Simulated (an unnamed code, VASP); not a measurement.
# Two plane-wave programs on InGa3P4

INCAR

```
SYSTEM = InGa3P4
PREC     = Accurate       ! precision mode
ENCUT    = 600            ! plane-wave cutoff, eV
EDIFF    = 1E-6           ! SCF threshold, eV
ISMEAR   = 0              ! smearing method
SIGMA    = 0.1            ! smearing width, eV
LREAL    = .FALSE.        ! projectors in reciprocal space
LASPH    = .TRUE.         ! aspherical terms in the spheres
NELM     = 100            ! most SCF steps
ALGO     = Fast           ! electronic algorithm
ISIF     = 3              ! what is computed and relaxed
LWAVE    = .FALSE.        ! write WAVECAR
LCHARG   = .FALSE.        ! write CHGCAR
GGA      = PE             ! functional
IBRION   = 2              ! ionic algorithm
NSW      = 90             ! ionic steps
EDIFFG   = -0.04          ! ionic threshold
```

KPOINTS

```
Automatic mesh
0
G
  4 4 2
  0 0 0
```

POSCAR

```
InGa3P4
1.0
    3.8490441700      0.0000000000      0.0000000000
    0.0000000000      3.8490441700      0.0000000000
    0.0000000000      0.0000000000     10.8867409300
In Ga P
1 3 4
Direct
    0.5000000000      0.5000000000      0.5000000000
    0.0000000000      0.0000000000      0.7500000000
    0.0000000000      0.0000000000      0.2500000000
    0.5000000000      0.5000000000      0.0000000000
    0.0000000000      0.0000000000      0.5000000000
    0.5000000000      0.5000000000      0.2500000000
    0.0000000000      0.0000000000      0.0000000000
    0.5000000000      0.5000000000      0.7500000000
```

Input for the unnamed code:

```yaml
crystal:
  lattice:
    - [3.84904417, 0.0, 0.0]
    - [0.0, 3.84904417, 0.0]
    - [0.0, 0.0, 10.88674093]
  atoms:
    - { symbol: In, position: [0.5, 0.5, 0.5] }
    - { symbol: Ga, position: [0.0, 0.0, 0.75] }
    - { symbol: Ga, position: [0.0, 0.0, 0.25] }
    - { symbol: Ga, position: [0.5, 0.5, 0.0] }
    - { symbol: P, position: [0.0, 0.0, 0.5] }
    - { symbol: P, position: [0.5, 0.5, 0.25] }
    - { symbol: P, position: [0.0, 0.0, 0.0] }
    - { symbol: P, position: [0.5, 0.5, 0.75] }
basis:
  ecutwfc: 420
kpoints:
  mp_grid: { grid: [4, 4, 2] }
hamiltonian:
  xc: pbe
scf:
  occupations: { method: gaussian, width: 0.1 }
  lower_state_search: "off"
output:
  forces: true
  stress: true
  eigenvalues: true
relax:
  adjacent_minimum: "off"
  f_tol: 0.04
  max_steps: 70
  cell: { stress_tol: 0.4 }
```

Alike in both runs: task relaxation of cell and atoms; functional PBE; k mesh 4 × 4 × 2; occupations gaussian, width 0.1 eV; no spin polarisation.

|  | VASP | unnamed code |
| --- | --- | --- |
| version | VASP 6.6.1 | unnamed code |
| potentials or method | VASP PAW PBE potentials, release 64 (In_d, Ga_d, P) | scalar-relativistic, plane waves, PAW |
| plane-wave cutoff (eV) | 600 | 420 |
| valence electrons in the cell | 72 | 72 |

The unnamed code gave:

* gap on the k mesh at the Fermi level, each at its own relaxed structure (eV): none
* relaxed volume (Å³/atom): 18.48
* relaxed length of the cell vector where the two differ most in proportion (Å): 10.153

Which values does VASP return?

gap on the k mesh at the Fermi level, each at its own relaxed structure (eV): none; relaxed volume (Å³/atom): 18.48; relaxed length of the cell vector where the two differ most in proportion (Å): 10.169.

A gap of «none» marks a metal or a gap that the smearing closes.

The k mesh is coarse, so the values compare programs but aren't converged.

Cost of the runs:

- unnamed code: 92 s of wall time on 1 thread of an Intel Xeon at 2.5 GHz (Skylake/Cascade Lake), started by `dft run input.yaml --threads 1 --pin off --max-ram 2560MiB --backend cpu --events-out ev --progress --plain --runs-dir out`.

Each time is that of a single run on a shared host, so it is rough. The unnamed code's time covers its whole relaxation, of 6 steps. The unnamed code was a development build. These times show the scale of the cost.
